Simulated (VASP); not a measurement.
Write the native input for VASP 6.6.1 that does the following.

```
Task                   : single point
Functional             : PBE
Potentials or basis    : VASP PAW PBE potentials, release 64 (Ti_sv, Si, Mo_sv)
Cutoff                 : 500 eV
k mesh                 : 3 × 3 × 3
Occupations            : gaussian, width 0.2 eV
Spin                   : no spin polarisation
Dipole correction      : no
Further INCAR settings : ALGO = Normal; EDIFF = 1e-06; NBANDS = 35
```

The structure of TiSi6Mo lies in POSCAR:

```
TiSi6Mo
1.0
    4.8473421613      0.0000000000      0.0000000000
    0.0000000000      4.8473421613      0.0000000000
    0.0000000000      0.0000000000      4.8473421613
Ti Si Mo
1 6 1
Direct
    0.5000000000      0.5000000000      0.5000000000
    0.0000000000      0.5000000000      0.7477823271
    0.5000000000      0.2522176729      0.0000000000
    0.7477823271      0.0000000000      0.5000000000
    0.0000000000      0.5000000000      0.2522176729
    0.5000000000      0.7477823271      0.0000000000
    0.2522176729      0.0000000000      0.5000000000
    0.0000000000      0.0000000000      0.0000000000
```

The cell was generated, and may not be a known phase.

One way to write it, as run:

INCAR

```
ALGO = Normal ; EDIFF = 1E-6
ENCUT = 500 ; GGA = PE
GGA_COMPAT = F ; ISIF = 2
ISMEAR = 0 ; LASPH = T
LCHARG = F ; LREAL = F
LWAVE = F ; NBANDS = 35
NELM = 120 ; PREC = Accurate
SIGMA = 0.2
```

KPOINTS

```
k-points
0
Gamma
  3 3 3
```

Potentials or basis: VASP PAW PBE potentials, release 64 (Ti_sv, Si, Mo_sv).

Run with:

```bash
$ cat potpaw_PBE.64/Ti_sv/POTCAR potpaw_PBE.64/Si/POTCAR potpaw_PBE.64/Mo_sv/POTCAR > POTCAR
$ mpirun -np 1 vasp_std > vasp.out
```

Results of the run:

```json
{
  "Pressure": "0.0 GPa",
  "Largest force": "0.028 eV/Å",
  "Band gap on the k mesh": "zero (bands 25 and 26 overlap by 0.34 eV)"
}
```

Caveat: the k points lie up to 0.43 Å⁻¹ apart.

Run time: 27 s on 1 thread of Intel Xeon 8481C, with other jobs on the host, peak memory 0.21 GiB.
